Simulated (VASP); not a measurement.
# Sn2HO2 in VASP: single point with PBE+D3(BJ)

Aim: the single point of Sn2HO2 with PBE+D3(BJ).

Everything below comes from runs of VASP 6.6.1. Logs are shortened: lines on timing, memory, paths and dates and some standing lists are left out, and cuts for length are marked.

**1. The cell of the first run**

The cell holds a slab with vacuum, 5 atoms: a = 3.820 Å, b = 3.820 Å, c = 19.463 Å, α = 90.00°, β = 90.00°, γ = 90.00°.

**2. Single point, PBE+D3(BJ), collinear spin**

Input file INCAR:

```
SYSTEM = Sn2HO2
PREC = Accurate
ENCUT = 520
EDIFF = 1E-6
ISMEAR = 0
SIGMA = 0.05
LREAL = .False.
LASPH = .True.
NELM = 150
ALGO = Normal
ISIF = 2
LWAVE = .False.
LCHARG = .True.
ISPIN = 2
MAGMOM = 0 0 0 0 1
LORBIT = 11
LDIPOL = .True.
IDIPOL = 3
DIPOL = 0.5 0.5 0.301
GGA = PE
IVDW = 12
LELF = .True.
LVHAR = .True.
LVACPOTAV = .True.
NBANDS = 32
```

Input file KPOINTS:

```
Automatic mesh
0
Gamma
  7 7 1
  0 0 0
```

Input file POSCAR:

```
Sn2HO2
1.0
    3.8201629938      0.0000000000      0.0000000000
    0.0000000000      3.8201629938      0.0000000000
    0.0000000000      0.0000000000     19.4630415395
Sn O H
2 2 1
Direct
    0.7500000000      0.2500000000      0.2055177240
    0.2500000000      0.7500000000      0.3269294538
    0.2500000000      0.2500000000      0.2662235889
    0.7500000000      0.7500000000      0.2662235889
    0.2500000000      0.8750000000      0.4399642020
```

Potentials or basis: VASP PAW PBE potentials, release 64 (Sn_d, O, H).

On the command line:

```console
$ cat potpaw_PBE.64/Sn_d/POTCAR potpaw_PBE.64/O/POTCAR potpaw_PBE.64/H/POTCAR > POTCAR
$ mpirun -np 1 vasp_std > vasp.out
```

OUTCAR:

```text
SYSTEM = Sn2HO2
   PREC = Accurate
   ENCUT = 520
   EDIFF = 1E-6
   ISMEAR = 0
   LREAL = .False.
   LASPH = .True.
   NELM = 150
   ISIF = 2
   ISPIN = 2
   LORBIT = 11
   GGA = PE
   IVDW = 12
 IVDW          = 12

 ion  position               nearest neighbor table
   1  0.750  0.250  0.206-   3 2.25   4 2.25   4 2.25   3 2.25   2 3.59   2 3.59   2 3.59   2 3.59

   2  0.250  0.750  0.327-   3 2.25   4 2.25   3 2.25   4 2.25   5 2.25   1 3.59   1 3.59   1 3.59
                             1 3.59
   3  0.250  0.250  0.266-   1 2.25   1 2.25   2 2.25   2 2.25
   4  0.750  0.750  0.266-   1 2.25   1 2.25   2 2.25   2 2.25
   5  0.250  0.875  0.440-   2 2.25

  LATTYP: Found a simple tetragonal cell.
 ALAT       =     3.8201629938
 C/A-ratio  =     5.0948196637

  Lattice vectors:

 A1 = (   3.8201629938,   0.0000000000,   0.0000000000)
 A2 = (   0.0000000000,   3.8201629938,   0.0000000000)
 A3 = (   0.0000000000,   0.0000000000,  19.4630415395)

Analysis of symmetry for initial positions (statically):
=====================================================================
 Subroutine PRICEL returns:
 Original cell was already a primitive cell.

 Routine SETGRP: Setting up the symmetry group for a
 simple tetragonal supercell.

 Subroutine GETGRP returns: Found  2 space group operations
 (whereof  1 operations were pure point group operations)
 out of a pool of 16 trial point group operations.

The static configuration has the point symmetry C_1 .
 The point group associated with its full space group is C_1h.

Analysis of symmetry for dynamics (positions and initial velocities):
=====================================================================
 Subroutine PRICEL returns:
 Original cell was already a primitive cell.

 Routine SETGRP: Setting up the symmetry group for a
 simple tetragonal supercell.

 Subroutine GETGRP returns: Found  2 space group operations
 (whereof  1 operations were pure point group operations)
 out of a pool of 16 trial point group operations.

The dynamic configuration has the point symmetry C_1 .
 The point group associated with its full space group is C_1h.

Analysis of structural, dynamic, and magnetic symmetry:
=====================================================================
 Subroutine PRICEL returns:
 Original cell was already a primitive cell.

 Routine SETGRP: Setting up the symmetry group for a
 simple tetragonal supercell.

 Subroutine GETGRP returns: Found  2 space group operations
 (whereof  1 operations were pure point group operations)
 out of a pool of 16 trial point group operations.

The overall configuration has the point symmetry C_1 .
 The point group associated with its full space group is C_1h.

 Subroutine INISYM returns: Found  2 space group operations
 (whereof  1 operations are pure point group operations),
 and found     1 'primitive' translations

----------------------------------------------------------------------------------------

                                     Primitive cell

  volume of cell :     284.0367

  direct lattice vectors                    reciprocal lattice vectors
     3.820162994  0.000000000  0.000000000     0.261768935  0.000000000  0.000000000
     0.000000000  3.820162994  0.000000000     0.000000000  0.261768935  0.000000000
     0.000000000  0.000000000 19.463041540     0.000000000  0.000000000  0.051379431

  length of vectors
     3.820162994  3.820162994 19.463041540     0.261768935  0.261768935  0.051379431

  position of ions in fractional coordinates (direct lattice)
     0.750000000  0.250000000  0.205517724
     0.250000000  0.750000000  0.326929454
     0.250000000  0.250000000  0.266223589
     0.750000000  0.750000000  0.266223589
     0.250000000  0.875000000  0.439964202

  ion indices of the primitive-cell ions
   primitive index   ion index
                 1           1
                 2           2
                 3           3
                 4           4
                 5           5

----------------------------------------------------------------------------------------

 KPOINTS: Automatic mesh

Automatic generation of k-mesh.
 Grid dimensions read from file:
 generate k-points for:    7    7    1

 Generating k-lattice:

  Cartesian coordinates                     Fractional coordinates (reciprocal lattice)
     0.037395562  0.000000000  0.000000000     0.142857143  0.000000000  0.000000000
     0.000000000  0.037395562  0.000000000     0.000000000  0.142857143  0.000000000
     0.000000000  0.000000000  0.051379431     0.000000000  0.000000000  1.000000000

  Length of vectors
     0.037395562  0.037395562  0.051379431

  Shift w.r.t. Gamma in fractional coordinates (k-lattice)
     0.000000000  0.000000000  0.000000000

 Subroutine IBZKPT returns following result:
 ===========================================

 Found     16 irreducible k-points:

 Following reciprocal coordinates:
            Coordinates               Weight
  0.000000  0.000000  0.000000      1.000000
  0.142857  0.000000  0.000000      2.000000
  0.000000  0.142857  0.000000      2.000000
  0.285714  0.000000  0.000000      2.000000
  0.000000  0.285714  0.000000      2.000000
  0.428571  0.000000  0.000000      2.000000
[... 8 lines left out ...]
 -0.285714  0.428571  0.000000      4.000000
  0.428571  0.428571  0.000000      4.000000
   k-points           NKPTS =     16   k-points in BZ     NKDIM =     16   number of bands    NBANDS=     32
   number of dos      NEDOS =    301   number of ions     NIONS =      5
   total plane-waves  NPLWV = 117600
   dimension x,y,z NGX =    28 NGY =   28 NGZ =  150
   dimension x,y,z NGXF=    56 NGYF=   56 NGZF=  300
   ions per type =               2   2   1
   NGX,Y,Z   is equivalent  to a cutoff of  12.19, 12.19, 12.81 a.u.
   NGXF,Y,Z  is equivalent  to a cutoff of  24.37, 24.37, 25.62 a.u.
 SYSTEM =  Sn2HO2
   PREC   = accura    normal or accurate (medium, high low for compatibility)
   ISTART =      0    job   : 0-new  1-cont  2-samecut
   ICHARG =      2    charge: 1-file 2-atom 10-const
   ISPIN  =      2    spin polarized calculation?
   LNONCOLLINEAR =      F non collinear calculations
   LSORBIT =      F    spin-orbit coupling
   LASPH  =      T    aspherical Exc in radial PAW
   ENCUT  =  520.0 eV  38.22 Ry    6.18 a.u.   7.10  7.10 36.19*2*pi/ulx,y,z
   NELM   =    150;   NELMIN=  2; NELMDL= -5     # of ELM steps
   EDIFF  = 0.1E-05   stopping-criterion for ELM
   LREAL  =      F    real-space projection
   EDIFFG = 0.1E-04   stopping-criterion for IOM
   NSW    =      0    number of steps for IOM
   IBRION =     -1    ionic relax: 0-MD 1-quasi-New 2-CG
   NFREE  =      0    steps in history (QN), initial steepest desc. (CG)
   ISIF   =      2    stress and relaxation
   ISYM   =      2    0-nonsym 1-usesym 2-fastsym
   POTIM  = 0.5000    time-step for ionic-motion
   TEBEG  =    0.0;   TEEND  =   0.0 temperature during run
   PSTRESS=    0.0 pullay stress
   NELECT =      41.0000    total number of electrons
   NUPDOWN=      -1.0000    fix difference up-down
   EMIN   =  10.00;   EMAX   =-10.00  energy-range for DOS
   EFERMI =   0.00;   METHOD = LEGACY
   ISMEAR =     0;   SIGMA  =   0.05  broadening in eV -4-tet -1-fermi 0-gaus
   EFERMI_NEDOS =   21; number of points for ismear=-14 and -15
   IALGO  =     38    algorithm
   IMIX   =      4    mixing-type and parameters
     AMIX     =   0.40;   BMIX     =  1.00
     AMIX_MAG =   1.60;   BMIX_MAG =  1.00
  volume/ion in A,a.u.               =      56.81       383.35
  Fermi-wavevector in a.u.,A,eV,Ry     =   0.858772  1.622844 10.034155  0.737490
  Thomas-Fermi vector in A             =   1.976027
   LORBIT       =     11    0 simple, 1 ext, 2 COOP (PROOUT), +10 PAW based schemes
   GGA     = PE    functional components
   LHFCALC =     F    Hartree Fock is set to
   AEXX    =    0.0000 exact exchange contribution
   IVDW    =    12    specifies the selected vdW correction
   LEPSILON=     F    determine dielectric tensor
   LRPA    =     F    only Hartree local field effects (RPA)
 spin polarized calculation
 Gauss-broadening in eV      SIGMA  =   0.05
  energy-cutoff  :      520.00
  volume of cell :      284.04
 maximum number of plane-waves:      7682
   NGX = 15   NGY = 15   NGZ = 73

 dipolmoment           0.000000      0.000000     -0.011602 electrons x Angstroem

 number of electron      40.9999989 magnetization       1.0000000

 dipolmoment           0.000000      0.000000      0.123952 electrons x Angstroem

 Free energy of the ion-electron system (eV)
  ---------------------------------------------------
  ext. energy  EPLUGINS =         0.00000000
  ---------------------------------------------------
  free energy    TOTEN  =       -23.86241071 eV

  energy without entropy =      -23.86241071  energy(sigma->0) =      -23.86241071

 E-fermi :  -1.3081     XC(G=0):  -3.4674

 val. band max:       -1.5067561491   @ k =   0.4286   0.1429   0.0000
 cond. band min:      -1.1202291623   @ k =   0.0000   0.0000   0.0000
 fundamental gap:      0.3865269869
 Fermi energy:        -1.3080745852

 spin component 1

 k-point     1 :       0.0000    0.0000    0.0000
  band No.  band energies     occupation
      1     -23.7100      1.00000
      2     -23.3432      1.00000
      3     -23.3158      1.00000
      4     -23.3031      1.00000
      5     -23.3009      1.00000
      6     -23.2641      1.00000
[... 24 lines left out ...]
     31       5.2456      0.00000
     32       5.7654      0.00000

 k-point     2 :       0.1429    0.0000    0.0000
  band No.  band energies     occupation
      1     -23.7004      1.00000
      2     -23.3475      1.00000
      3     -23.3202      1.00000
      4     -23.3078      1.00000
      5     -23.2990      1.00000
      6     -23.2739      1.00000
[... 24 lines left out ...]
     31       5.4624      0.00000
     32       6.2264      0.00000
[... 453 lines left out ...]
     31       5.5541      0.00000
     32       6.1095      0.00000

 k-point    16 :       0.4286    0.4286    0.0000
  band No.  band energies     occupation
      1     -23.6422      1.00000
      2     -23.6266      1.00000
      3     -23.3427      1.00000
      4     -23.3071      1.00000
      5     -23.2825      1.00000
      6     -23.2495      1.00000
[... 24 lines left out ...]
     31       6.1233      0.00000
     32       6.4579      0.00000
 Fermi energy:        -1.3080745852

 spin component 2

 k-point     1 :       0.0000    0.0000    0.0000
  band No.  band energies     occupation
      1     -23.6655      1.00000
      2     -23.3128      1.00000
      3     -23.2729      1.00000
      4     -23.2693      1.00000
      5     -23.2566      1.00000
      6     -23.2256      1.00000
[... 24 lines left out ...]
     31       5.5615      0.00000
     32       5.8931      0.00000

 k-point     2 :       0.1429    0.0000    0.0000
  band No.  band energies     occupation
      1     -23.6563      1.00000
      2     -23.3121      1.00000
      3     -23.2721      1.00000
      4     -23.2714      1.00000
      5     -23.2609      1.00000
      6     -23.2556      1.00000
[... 24 lines left out ...]
     31       5.7885      0.00000
     32       6.4202      0.00000
[... 453 lines left out ...]
     31       5.9588      0.00000
     32       6.2488      0.00000

 k-point    16 :       0.4286    0.4286    0.0000
  band No.  band energies     occupation
      1     -23.6026      1.00000
      2     -23.5869      1.00000
      3     -23.2777      1.00000
      4     -23.2738      1.00000
      5     -23.2478      1.00000
      6     -23.2460      1.00000
[... 24 lines left out ...]
     31       6.5751      0.00000
     32       6.7599      0.00000

------------------------ aborting loop because EDIFF is reached ----------------------------------------

 Edisp (eV)   -0.60359

 E8    (eV) :    -0.2636

  FORCE on cell =-STRESS in cart. coord.  units (eV):
  Direction    XX          YY          ZZ          XY          YZ          ZX
  --------------------------------------------------------------------------------------
  -------------------------------------------------------------------------------------
  Total       0.85464     0.89930    -0.66939     0.00000     0.56122     0.00000
  in kB       4.82080     5.07272    -3.77583     0.00000     3.16568     0.00000
  external pressure =        2.04 kB  Pullay stress =        0.00 kB

 VOLUME and BASIS-vectors are now :
 -----------------------------------------------------------------------------
  energy-cutoff  :      520.00
  volume of cell :      284.04
      direct lattice vectors                 reciprocal lattice vectors
     3.820162994  0.000000000  0.000000000     0.261768935  0.000000000  0.000000000
     0.000000000  3.820162994  0.000000000     0.000000000  0.261768935  0.000000000
     0.000000000  0.000000000 19.463041540     0.000000000  0.000000000  0.051379431

 POSITION                                       TOTAL-FORCE (eV/Angst)
 -----------------------------------------------------------------------------------
      2.86512      0.95504      4.00000         0.000000     -0.039887     -0.050672
      0.95504      2.86512      6.36304         0.000000      0.073858      0.297180
      0.95504      0.95504      5.18152         0.000000     -0.261136     -0.007905
      2.86512      2.86512      5.18152         0.000000      0.100925      0.058177
      0.95504      3.34264      8.56304         0.000000      0.126241     -0.296780
 -----------------------------------------------------------------------------------
    total drift:                                0.000000      0.000026     -0.000020

  FREE ENERGIE OF THE ION-ELECTRON SYSTEM (eV)
  ---------------------------------------------------
  free  energy   TOTEN  =       -24.4660013861 eV

  energy  without entropy=      -24.4660013857  energy(sigma->0) =      -24.46600139

 vacuum level on the upper side and lower side of the slab         3.838         2.302

 total charge

# of ion       s       p       d       tot
------------------------------------------
    1        1.279   0.763  10.054  12.097
    2        1.257   0.762  10.065  12.084
    3        1.580   3.422   0.000   5.002
    4        1.580   3.422   0.000   5.002
    5        0.423   0.003   0.000   0.426
--------------------------------------------------
tot          6.119   8.372  20.120  34.611

 magnetization (x)

# of ion       s       p       d       tot
------------------------------------------
    1        0.002   0.006   0.002   0.010
    2        0.157  -0.007   0.007   0.156
    3        0.007   0.068   0.000   0.076
    4        0.007   0.068   0.000   0.075
    5        0.256  -0.000   0.000   0.256
--------------------------------------------------
tot          0.429   0.135   0.009   0.573
```

Run time: 12 min. Hardware: 1 thread of Oxide Virtual Turin-like, shared host; peak memory 0.51 GiB.

What came out:

```
Free energy                                           : -24.4660 eV
Largest force                                         : 0.323 eV/Å
Band gap on the k mesh                                : 0.39 eV (least direct gap 0.96 eV)
Net moment                                            : 1.00 μB per cell
Site moments                                          : Sn +0.01, +0.16; O +0.08, +0.07; H +0.26 μB
Valence electrons inside the program's atomic spheres : Sn 12.10, 12.08; O 5.00; H 0.43
Dispersion energy per atom                            : -0.121 eV
```

Forces on the atoms (eV/Å):
```
Sn   0.000 -0.040 -0.051
Sn   0.000  0.074  0.297
O    0.000 -0.261 -0.008
O    0.000  0.101  0.058
H    0.000  0.126 -0.297
```

Caveat: spin-orbit coupling is left out, which moves the levels of the heavy elements.
